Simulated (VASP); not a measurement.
Here is a VASP 6.6.1 calculation.

The input INCAR:

```
  PREC = Accurate
  ENCUT = 500
  EDIFF = 1E-8
  ISMEAR = -1
  SIGMA = 0.05
  LREAL = F
  LASPH = T
  NELM = 120
  ALGO = Normal
  ISIF = 3
  LWAVE = F
  LCHARG = T
  GGA = LIBXC
  LIBXC1 = GGA_X_PBE_R
  LIBXC2 = LDA_C_PW
  NBANDS = 21
  IBRION = 6
  NFREE = 2
  POTIM = 0.015
  NSW = 1
  GGA_COMPAT = F
```

Contents of KPOINTS:

```
regular mesh
0
Gamma
  6 6 6
```

Contents of POSCAR:

```
Ge
1.0
    0.0000000000      2.8289100000      2.8289100000
    2.8289100000      0.0000000000      2.8289100000
    2.8289100000      2.8289100000      0.0000000000
Ge
2
Direct
    0.7500000000      0.7500000000      0.7500000000
    0.5000000000      0.5000000000      0.5000000000
```

Potentials or basis: VASP PAW PBE potentials, release 64 (Ge_d).

Command:

```console
$ cat potpaw_PBE.64/Ge_d/POTCAR > POTCAR
$ mpirun -np 1 vasp_std > vasp.out
```

(1) Estimate the elastic constants C11, C12, C44.

(2) What does it give for the Voigt bulk modulus?

(3) Estimate the highest phonon frequency at Γ.

Answers

(1) 130, 62, 58 GPa.

(2) 85 GPa.

(3) 287 cm⁻¹.

On the elastic constants: the cell is under a pressure of 10.6 GPa, the mean of the first three numbers on OUTCAR's first "in kB" line. VASP's IBRION = 6 tables leave the pressure out of the nine constants of the upper-left block (C11, C12, …, C33). This is a convention, and it matters only for a stressed cell: the moduli and the test of stability need the slopes of stress against strain, which include it. So 10.6 GPa was added to those nine, and the others, such as C44, are unchanged. That makes C11 130 GPa in place of 119, and the Voigt bulk modulus 85 GPa in place of 74.

Caveat: the cell is under stress, which shifts elastic constants; the PAW data sets were made with another functional, which shifts forces and pressure a little.

Run time: the VASP run behind this (2 atoms in its input) needed 12 min of wall time on one MPI rank of AMD EPYC 7R43 (Zen 3). The host was shared, so the time is rough.
